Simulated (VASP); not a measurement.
# Nb (I4/mmm) in VASP: a series of runs

The runs below take Nb through single point, with PBEsol.

Program: VASP 6.6.1. These are calculated values, not measurements. Logs are shortened: lines on timing, memory, paths and dates and some standing lists are left out, and cuts for length are marked.

### 1 The cell of the first run

It takes space group I4/mmm (No. 139, tetragonal). The conventional cell has a = 3.411 Å, b = 3.411 Å, c = 3.162 Å, α = 90.00°, β = 90.00°, γ = 90.00°. Within 3.8 Å of Nb (site symmetry 4/mmm) lie 14 Nb at 2.88 to 3.41 Å.

### 2 Single point, PBEsol (strain +0.025 along x and y, -0.050 along z)

INCAR reads:

```
SYSTEM = Nb
  PREC = Accurate
  ENCUT = 500
  EDIFF = 1E-6
  ISMEAR = 0
  SIGMA = 0.15
  LREAL = .FALSE.
  LASPH = .TRUE.
  NELM = 120
  ALGO = Normal
  ISIF = 2
  LWAVE = .FALSE.
  LCHARG = .FALSE.
  GGA = PS
  NBANDS = 12
  GGA_COMPAT = .FALSE.
```

KPOINTS reads:

```
regular mesh
0
G
  20 20 20
  0 0 0
```

POSCAR reads:

```
Nb
1.0
   -1.7055487500      1.7055487500      1.5807525000
    1.7055487500     -1.7055487500      1.5807525000
    1.7055487500      1.7055487500     -1.5807525000
Nb
1
Direct
    0.0000000000      0.0000000000      0.0000000000
```

Potentials or basis: VASP PAW PBE potentials, release 64 (Nb_sv).

Run with:

```bash
$ cat potpaw_PBE.64/Nb_sv/POTCAR > POTCAR
$ mpirun -np 1 vasp_std > vasp.out
```

OUTCAR:

```text
SYSTEM = Nb
   PREC = Accurate
   ENCUT = 500
   EDIFF = 1E-6
   ISMEAR = 0
   LREAL = .FALSE.
   LASPH = .TRUE.
   NELM = 120
   ISIF = 2
   GGA = PS

 ion  position               nearest neighbor table
   1  0.000  0.000  0.000-

  LATTYP: Found a body centered tetragonal cell.
 ALAT       =     3.4110975000
 C/A-ratio  =     0.9268292683

  Lattice vectors:

 A1 = (  -1.7055487500,   1.7055487500,   1.5807525000)
 A2 = (   1.7055487500,  -1.7055487500,   1.5807525000)
 A3 = (   1.7055487500,   1.7055487500,  -1.5807525000)

Analysis of symmetry for initial positions (statically):
=====================================================================
 Subroutine PRICEL returns:
 Original cell was already a primitive cell.

 Routine SETGRP: Setting up the symmetry group for a
 body centered tetragonal supercell.

 Subroutine GETGRP returns: Found 16 space group operations
 (whereof 16 operations were pure point group operations)
 out of a pool of 16 trial point group operations.

The static configuration has the point symmetry D_4h.

Analysis of symmetry for dynamics (positions and initial velocities):
=====================================================================
 Subroutine PRICEL returns:
 Original cell was already a primitive cell.

 Routine SETGRP: Setting up the symmetry group for a
 body centered tetragonal supercell.

 Subroutine GETGRP returns: Found 16 space group operations
 (whereof 16 operations were pure point group operations)
 out of a pool of 16 trial point group operations.

The dynamic configuration has the point symmetry D_4h.

 Subroutine INISYM returns: Found 16 space group operations
 (whereof 16 operations are pure point group operations),
 and found     1 'primitive' translations

----------------------------------------------------------------------------------------

                                     Primitive cell

  volume of cell :      18.3930

  direct lattice vectors                    reciprocal lattice vectors
    -1.705548750  1.705548750  1.580752500     0.000000000  0.293160779  0.316305051
     1.705548750 -1.705548750  1.580752500     0.293160779  0.000000000  0.316305051
     1.705548750  1.705548750 -1.580752500     0.293160779  0.293160779  0.000000000

  length of vectors
     2.883846657  2.883846657  2.883846657     0.431268046  0.431268046  0.414591949

  position of ions in fractional coordinates (direct lattice)
     0.000000000  0.000000000  0.000000000

  ion indices of the primitive-cell ions
   primitive index   ion index
                 1           1

----------------------------------------------------------------------------------------

 KPOINTS: regular mesh

Automatic generation of k-mesh.
 Grid dimensions read from file:
 generate k-points for:   20   20   20

 Generating k-lattice:

  Cartesian coordinates                     Fractional coordinates (reciprocal lattice)
     0.000000000  0.014658039  0.015815253     0.050000000  0.000000000  0.000000000
     0.014658039  0.000000000  0.015815253     0.000000000  0.050000000  0.000000000
     0.014658039  0.014658039  0.000000000     0.000000000  0.000000000  0.050000000

  Length of vectors
     0.021563402  0.021563402  0.020729597

  Shift w.r.t. Gamma in fractional coordinates (k-lattice)
     0.000000000  0.000000000  0.000000000

 Subroutine IBZKPT returns following result:
 ===========================================

 Found    641 irreducible k-points:

 Following reciprocal coordinates:
            Coordinates               Weight
  0.000000  0.000000  0.000000      1.000000
  0.050000 -0.000000  0.000000      8.000000
  0.100000  0.000000 -0.000000      8.000000
  0.150000  0.000000  0.000000      8.000000
  0.200000  0.000000 -0.000000      8.000000
  0.250000  0.000000  0.000000      8.000000
[... 16 lines left out ...]
 -0.400000  0.050000  0.000000     16.000000
 -0.350000  0.050000  0.000000     16.000000
 [... further k-points ...]
   k-points           NKPTS =    641   k-points in BZ     NKDIM =    641   number of bands    NBANDS=     12
   number of dos      NEDOS =    301   number of ions     NIONS =      1
   total plane-waves  NPLWV =  13824
   dimension x,y,z NGX =    24 NGY =   24 NGZ =   24
   dimension x,y,z NGXF=    48 NGYF=   48 NGZF=   48
   ions per type =               1
   NGX,Y,Z   is equivalent  to a cutoff of  13.84, 13.84, 13.84 a.u.
   NGXF,Y,Z  is equivalent  to a cutoff of  27.67, 27.67, 27.67 a.u.
 SYSTEM =  Nb
   PREC   = accura    normal or accurate (medium, high low for compatibility)
   ISTART =      0    job   : 0-new  1-cont  2-samecut
   ICHARG =      2    charge: 1-file 2-atom 10-const
   ISPIN  =      1    spin polarized calculation?
   LNONCOLLINEAR =      F non collinear calculations
   LSORBIT =      F    spin-orbit coupling
   LASPH  =      T    aspherical Exc in radial PAW
   ENCUT  =  500.0 eV  36.75 Ry    6.06 a.u.   5.26  5.26  5.26*2*pi/ulx,y,z
   NELM   =    120;   NELMIN=  2; NELMDL= -5     # of ELM steps
   EDIFF  = 0.1E-05   stopping-criterion for ELM
   LREAL  =      F    real-space projection
[... 7 lines left out ...]
   TEBEG  =    0.0;   TEEND  =   0.0 temperature during run
   PSTRESS=    0.0 pullay stress
   NELECT =      13.0000    total number of electrons
   NUPDOWN=      -1.0000    fix difference up-down
   EMIN   =  10.00;   EMAX   =-10.00  energy-range for DOS
   EFERMI =   0.00;   METHOD = LEGACY
   ISMEAR =     0;   SIGMA  =   0.15  broadening in eV -4-tet -1-fermi 0-gaus
   EFERMI_NEDOS =   21; number of points for ismear=-14 and -15
   IALGO  =     38    algorithm
   IMIX   =      4    mixing-type and parameters
     AMIX     =   0.40;   BMIX     =  1.00
     AMIX_MAG =   1.60;   BMIX_MAG =  1.00
  volume/ion in A,a.u.               =      18.39       124.12
  Fermi-wavevector in a.u.,A,eV,Ry     =   1.458272  2.755735 28.933572  2.126558
  Thomas-Fermi vector in A             =   2.574976
   LORBIT       =      0    0 simple, 1 ext, 2 COOP (PROOUT), +10 PAW based schemes
   GGA     = PS    functional components
   LHFCALC =     F    Hartree Fock is set to
   AEXX    =    0.0000 exact exchange contribution
   IVDW    =     0    specifies the selected vdW correction
   LEPSILON=     F    determine dielectric tensor
   LRPA    =     F    only Hartree local field effects (RPA)
 non-spin polarized calculation
 Gauss-broadening in eV      SIGMA  =   0.15
  energy-cutoff  :      500.00
  volume of cell :       18.39
 maximum number of plane-waves:       489
 NGX is ok and might be reduce to    24

 number of electron      13.0000001 magnetization

 Free energy of the ion-electron system (eV)
  ---------------------------------------------------
  ext. energy  EPLUGINS =         0.00000000
  ---------------------------------------------------
  free energy    TOTEN  =       -10.91666980 eV

  energy without entropy =      -10.89987862  energy(sigma->0) =      -10.90827421

 E-fermi :  10.7777     XC(G=0): -12.5196

 val. band max:       10.7772703685   @ k =   0.4000   0.4000  -0.0000
 cond. band min:      10.7777571329   @ k =  -0.0500   0.3000   0.0500
 fundamental gap:      0.0004867643
 Fermi energy:        10.7776969646

 k-point     1 :       0.0000    0.0000    0.0000
  band No.  band energies     occupation
      1     -43.5373      2.00000
      2     -18.8984      2.00000
      3     -18.8984      2.00000
      4     -18.8915      2.00000
      5       4.8242      2.00000
      6      10.6054      1.89568
      7      11.4662      0.00000
      8      11.4662      0.00000
      9      13.3289      0.00000
     10      14.4945      0.00000
     11      24.5188      0.00000
     12      24.5188      0.00000

 k-point     2 :       0.0500   -0.0000    0.0000
  band No.  band energies     occupation
      1     -43.5316      2.00000
      2     -18.9289      2.00000
      3     -18.9091      2.00000
      4     -18.8963      2.00000
      5       4.9293      2.00000
      6      10.6251      1.84986
      7      11.4397      0.00000
      8      11.4733      0.00000
      9      13.3268      0.00000
     10      14.4101      0.00000
     11      24.7019      0.00000
     12      24.7065      0.00000

 k-point     3 :       0.1000    0.0000   -0.0000
  band No.  band energies     occupation
      1     -43.5152      2.00000
      2     -19.0262      2.00000
      3     -18.9400      2.00000
      4     -18.9004      2.00000
      5       5.2332      2.00000
      6      10.5992      1.90752
      7      11.3405      0.00000
      8      11.5900      0.00000
      9      13.3357      0.00000
     10      14.2210      0.00000
     11      25.1488      0.00000
     12      25.2532      0.00000
[... 286 lines left out ...]
 k-point    23 :      -0.4000    0.0500    0.0000
  band No.  band energies     occupation
      1     -43.3362      2.00000
      2     -19.9905      2.00000
      3     -19.2674      2.00000
      4     -18.9503      2.00000
      5       7.3018      2.00000
      6       9.1735      2.00000
      7      11.6460      0.00000
      8      14.0566      0.00000
      9      14.6076      0.00000
     10      15.7886      0.00000
     11      23.0252      0.00000
     12      24.6623      0.00000

 k-point    24 :      -0.3500    0.0500    0.0000
  band No.  band energies     occupation
      1     -43.3663      2.00000
      2     -19.8384      2.00000
      3     -19.2133      2.00000
      4     -18.9421      2.00000
      5       7.2958      2.00000
      6       9.4004      2.00000
      7      11.0115      0.02749
      8      13.9669      0.00000
      9      14.2702      0.00000
     10      14.8757      0.00000
     11      23.7429      0.00000
     12      25.8234      0.00000

 [... further k-points ...]

------------------------ aborting loop because EDIFF is reached ----------------------------------------

  FORCE on cell =-STRESS in cart. coord.  units (eV):
  Direction    XX          YY          ZZ          XY          YZ          ZX
  --------------------------------------------------------------------------------------
  -------------------------------------------------------------------------------------
  Total       -1.1746293     -1.1746293     -0.4529671      0.0000000      0.0000000      0.0000000
  in kB     -102.3197034   -102.3197034    -39.4570984      0.0000000      0.0000000      0.0000000
  external PRESSURE =     -81.3655017 kB  Pullay stress =       0.0000000 kB

 VOLUME and BASIS-vectors are now :
 -----------------------------------------------------------------------------
  energy-cutoff  :      500.00
  volume of cell :       18.39
      direct lattice vectors                 reciprocal lattice vectors
    -1.705548750  1.705548750  1.580752500     0.000000000  0.293160779  0.316305051
     1.705548750 -1.705548750  1.580752500     0.293160779  0.000000000  0.316305051
     1.705548750  1.705548750 -1.580752500     0.293160779  0.293160779  0.000000000

 POSITION                                       TOTAL-FORCE (eV/Angst)
 -----------------------------------------------------------------------------------
      0.00000      0.00000      0.00000         0.000000      0.000000     -0.000000
 -----------------------------------------------------------------------------------
    total drift:                                0.000000      0.000000     -0.000000

  FREE ENERGIE OF THE ION-ELECTRON SYSTEM (eV)
  ---------------------------------------------------
  free  energy   TOTEN  =       -10.9166698047 eV

  energy  without entropy=      -10.8998786164  energy(sigma->0) =      -10.90827421
```

Wall time 62 s (1 thread of Intel Xeon (Emerald Rapids), shared host); peak memory 0.24 GiB.

Results:

* Free energy: -10.9167 eV
* Pressure: -8.1 GPa
* Band gap on the k mesh: zero (an odd number of electrons rules out a gap without spin polarisation)

Caveat: the cell differs from its parent crystal (strain +0.025 along x and y, -0.050 along z); the stress differs along the axes, from -10 to -4 GPa; the PAW data sets were made with another functional, which shifts forces and pressure a little.

### 3 Single point, PBEsol (strain -0.050 along x and y, +0.050 along z)

INCAR reads:

```
SYSTEM = Nb
PREC     = Accurate       ! precision mode
ENCUT    = 500            ! plane-wave cutoff, eV
EDIFF    = 1E-6           ! SCF threshold, eV
ISMEAR   = 0              ! smearing method
SIGMA    = 0.15           ! smearing width, eV
LREAL    = .FALSE.        ! projectors in reciprocal space
LASPH    = .TRUE.         ! aspherical terms in the spheres
NELM     = 120            ! most SCF steps
ALGO     = Normal         ! electronic algorithm
ISIF     = 2              ! what is computed and relaxed
LWAVE    = .FALSE.        ! write WAVECAR
LCHARG   = .FALSE.        ! write CHGCAR
GGA      = PS             ! functional
NBANDS   = 12             ! bands
GGA_COMPAT= .FALSE.
```

KPOINTS reads:

```
Automatic mesh
0
G
  20 20 20
  0 0 0
```

POSCAR reads:

```
Nb
1.0
   -1.5807525000      1.5807525000      1.7471475000
    1.5807525000     -1.5807525000      1.7471475000
    1.5807525000      1.5807525000     -1.7471475000
Nb
1
Direct
    0.0000000000      0.0000000000      0.0000000000
```

Potentials or basis: VASP PAW PBE potentials, release 64 (Nb_sv).

Run with:

```bash
$ cat potpaw_PBE.64/Nb_sv/POTCAR > POTCAR
$ mpirun -np 1 vasp_std > vasp.out
```

Wall time 60 s (1 thread of Intel Xeon 8481C, shared host); peak memory 0.24 GiB.

Results (log left out):

| Quantity | Value |
| --- | --- |
| Free energy | -10.9122 eV |
| Pressure | 1.0 GPa |
| Band gap on the k mesh | zero (an odd number of electrons rules out a gap without spin polarisation) |

Stress tensor (GPa, compression positive):
```
 5.45  0.00  0.00
 0.00  5.45  0.00
 0.00  0.00 -7.96
```

Levels at points of the mesh, in eV from the Fermi level:
| k point | band 2 | band 3 | band 4 | band 5 | band 6 | band 7 | band 8 | band 9 | band 10 | band 11 |
| --- | --- | --- | --- | --- | --- | --- | --- | --- | --- | --- |
| (0.00, 0.00, 0.00) | -29.52 | -29.52 | -29.52 | -6.08 | 0.04 | 0.04 | 1.12 | 2.50 | 3.92 | 13.23 |
| (0.50, 0.00, 0.00) | -31.04 | -29.94 | -29.53 | -3.87 | -1.35 | 2.18 | 2.43 | 4.33 | 6.43 | 11.77 |
| (0.50, 0.50, 0.00) | -31.00 | -30.06 | -29.64 | -4.01 | -2.52 | 2.92 | 4.33 | 4.62 | 6.75 | 11.58 |
| (0.50, 0.50, 0.50) | -30.73 | -30.43 | -30.43 | -4.09 | -3.81 | 5.59 | 5.95 | 5.95 | 7.74 | 10.07 |

Caveat: the cell differs from its parent crystal (strain -0.050 along x and y, +0.050 along z); the stress differs along the axes, from -8 to 5 GPa; the PAW data sets were made with another functional, which shifts forces and pressure a little.
